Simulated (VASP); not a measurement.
A run of VASP 6.6.1 is set up as follows.

The input INCAR:

```
PREC     = Accurate       # precision mode
ENCUT    = 560            # plane-wave cutoff, eV
EDIFF    = 1E-8           # SCF threshold, eV
ISMEAR   = -1             # smearing method
SIGMA    = 0.05           # smearing width, eV
LREAL    = False          # projectors in reciprocal space
LASPH    = True           # aspherical terms in the spheres
NELM     = 120            # most SCF steps
ALGO     = Normal         # electronic algorithm
ISIF     = 3              # what is computed and relaxed
LWAVE    = False          # write WAVECAR
LCHARG   = False          # write CHGCAR
GGA      = PE             # functional
IBRION   = 6              # ionic algorithm
NFREE    = 2            
POTIM    = 0.015          # step
NSW      = 1              # ionic steps
GGA_COMPAT= False
```

File KPOINTS:

```
Automatic mesh
0
Gamma
  9 6 5
```

The input POSCAR:

```
BAs
1.0
    2.1275493300      0.0000000000      0.0000000000
    0.0000000000      3.1740629400      0.0000000000
    0.0000000000      0.0000000000      4.9509801800
B As
1 1
Direct
    0.0000000000      0.5000000000      0.0000000000
    0.5000000000      0.5000000000      0.5000000000
```

Potentials or basis: VASP PAW PBE potentials, release 64 (B, As_d).

Launch:

```bash
$ cat potpaw_PBE.64/B/POTCAR potpaw_PBE.64/As_d/POTCAR > POTCAR
$ mpirun -np 1 vasp_std > vasp.out
```

Q: What does it give for the Voigt bulk modulus?

A: 80 GPa.

Q: Predict the highest phonon frequency at Γ, LO-TO splitting left out.

A: 115 cm⁻¹.

Q: What does it give for the most unstable mode?

A: 253i cm⁻¹.

Clamped-ion elastic tensor (GPa):
```
311 106 134   0   0   0
106 -80 -13   0   0   0
134 -13  34   0   0   0
  0   0   0  13   0   0
  0   0   0   0 -40   0
  0   0   0   0   0  18
```

Pressure term: the pressures along x, y and z are 28.2, −6.8 and −5.4 GPa, from the first "in kB" line of OUTCAR. By the convention of its IBRION = 6 tables, VASP leaves the pressure out of the nine constants of the upper-left block (C11, C12, …, C33). The slopes of stress against strain, which give the moduli and decide stability, include it. So each of those nine had the mean of the pressures along its two axes added, and the others, such as C44, are unchanged. For a stress that isn't hydrostatic this is approximate, and the constants may still be off by about 35 GPa. That makes C11 311 GPa in place of 283, and the Voigt bulk modulus 80 GPa in place of 74.

Caveat: the cell is under stress, which shifts elastic constants; some modes are imaginary; the elastic tensor has a negative eigenvalue, so either the cell is unstable as it stands or the mesh is too thin; this functional lacks dispersion, which binds layers or chains, so the pressure and a relaxed spacing across them are unreliable.

Cost: the PBE elastic-constant run behind this (2 atoms in its input) took 4.6 min (wall time) on one MPI rank of Intel Xeon Platinum 8488C (Sapphire Rapids). The host was shared with other jobs, which can slow a run.
